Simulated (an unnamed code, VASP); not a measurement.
SnO2: VASP beside the unnamed code

```
CELL_PARAMETERS angstrom
4.76866 0.00000 0.00000
0.00000 4.77007 0.00000
0.00000 0.00000 3.14774
ATOMIC_POSITIONS crystal
Sn 0.50000 0.50000 0.50000
Sn 0.00000 0.00000 0.00000
O 0.30522 0.30536 0.00000
O 0.80522 0.19464 0.50000
O 0.19478 0.80536 0.50000
O 0.69478 0.69464 0.00000
```

Change from the starting cell: strain along c alone, the other axes held, atoms relaxed: -2.0 %.

Alike in both runs: functional PBEsol; k mesh 6 × 6 × 8; occupations gaussian, width 0.02 eV; no spin polarisation.

The unnamed code relaxed the structure, and its values are those at the end. VASP's run is a single point on that final structure, the one shown.

|  | VASP | unnamed code |
| --- | --- | --- |
| version | VASP 6.6.1 | unnamed code |
| potentials or method | VASP PAW PBE potentials, release 64 (Sn_d, O) | scalar-relativistic, plane waves, PAW |
| plane-wave cutoff (eV) | 520 | 420 |
| valence electrons in the cell | 52 | 52 |

VASP gave:

```
gap on the k mesh at the Fermi level (eV) : 1.19
least direct gap on the mesh (eV)         : 1.19
pressure (GPa)                            : 5.6
rms of the force components (eV/Å)        : 0.010
```

Question: What did the unnamed code give for the same quantities?

Answer: gap on the k mesh at the Fermi level (eV): 1.19; least direct gap on the mesh (eV): 1.19; pressure (GPa): 4.9; rms of the force components (eV/Å): 0.000.

VASP's potentials were made for PBE, not for PBEsol. The unnamed code's warnings: stress scf threshold loose.

How long it took:

- unnamed code: 20 s of wall time on 1 thread of an Arm Neoverse V2, started by `dft run input.yaml --threads 1 --pin off --max-ram 2560MiB --backend cpu --events-out ev --progress --plain --runs-dir out`.

Each run was timed once on a host shared with other jobs, which can slow it. The unnamed code's time covers its whole relaxation, of 3 steps. The unnamed code was a development build.
